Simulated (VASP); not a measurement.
Write the native input for VASP 6.6.1 that does the following.

```
Task                   : single point
Functional             : revPBE
Potentials or basis    : VASP PAW PBE potentials, release 64 (Fe)
Cutoff                 : 520 eV
k mesh                 : 13 × 13 × 13
Occupations            : fermi-dirac, width 0.1 eV
Spin                   : no spin polarisation
Dipole correction      : no
Further INCAR settings : ALGO = Normal; EDIFF = 1e-06; NBANDS = 15
```

The structure of Fe lies in POSCAR:

```
Fe
1.0
    0.0000000000      2.4849731960      2.4849731960
    2.4849731960      0.0000000000      2.4849731960
    2.4849731960      2.4849731960      0.0000000000
Fe
2
Direct
    0.1250000000      0.1250000000      0.1250000000
    0.8750000000      0.8750000000      0.8750000000
```

This cell differs from its parent crystal: volume scaled by 1.04.

The input as run:

INCAR

```
PREC = Accurate
ENCUT = 520
EDIFF = 1E-6
ISMEAR = -1
SIGMA = 0.1
LREAL = F
LASPH = T
NELM = 80
ALGO = Normal
ISIF = 2
LWAVE = F
LCHARG = T
GGA = RE
LELF = T
LVHAR = T
NBANDS = 15
```

KPOINTS

```
Automatic mesh
0
Gamma
  13 13 13
```

Potentials or basis: VASP PAW PBE potentials, release 64 (Fe).

Command:

```console
$ cat potpaw_PBE.64/Fe/POTCAR > POTCAR
$ mpirun -np 1 vasp_std > vasp.out
```

Results of the run:

The pressure is -6.2 GPa. The band gap on the k mesh is zero (band 8 reaches 3.56 eV, above the bottom of band 9 at 2.84 eV).

Caveat: the PAW data sets were made with another functional, which shifts forces and pressure a little; the run has no spin polarisation.

It took 19 s on 1 thread of Intel(R) Xeon(R) Platinum 8559C (Emerald Rapids) (shared host), peak memory 0.17 GiB.
